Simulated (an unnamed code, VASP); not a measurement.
## One calculation of CO2, two programs

```
C O
1.0
     3.51610    0.00000    0.00000
     0.00000    3.51610    0.00000
     0.00000    0.00000    4.10430
C O
2 4
Direct
  0.00000 0.00000 0.00000
  0.50000 0.50000 0.50000
  0.23000 0.23000 0.00000
  0.27000 0.73000 0.50000
  0.77000 0.77000 0.00000
  0.73000 0.27000 0.50000
```

Alike in both runs: task relaxation of cell and atoms; functional BLYP; dispersion D3(BJ); k mesh 5 × 5 × 5; no spin polarisation.

|  | VASP | unnamed code |
| --- | --- | --- |
| version | VASP 6.6.1 | unnamed code |
| potentials or method | VASP PAW PBE potentials, release 64 (C_h, O_h) | plane waves, PAW |
| plane-wave cutoff (eV) | 1340 | 420 |
| occupations | gaussian, width 0.01 eV | fixed |
| valence electrons in the cell | 32 | 32 |

The unnamed code gave:

| Quantity | Value |
| --- | --- |
| relaxed volume (Å³/atom) | 14.72 |
| relaxed length of the cell vector where the two differ most in proportion (Å) | 4.304 |

**Question.** What did VASP give for the same quantities?

**Answer.** Relaxed volume (Å³/atom): 14.44; relaxed length of the cell vector where the two differ most in proportion (Å): 4.230.

VASP's potentials were made for PBE, not for BLYP.

Noted on VASP's run: the volume moved by over 15 %.
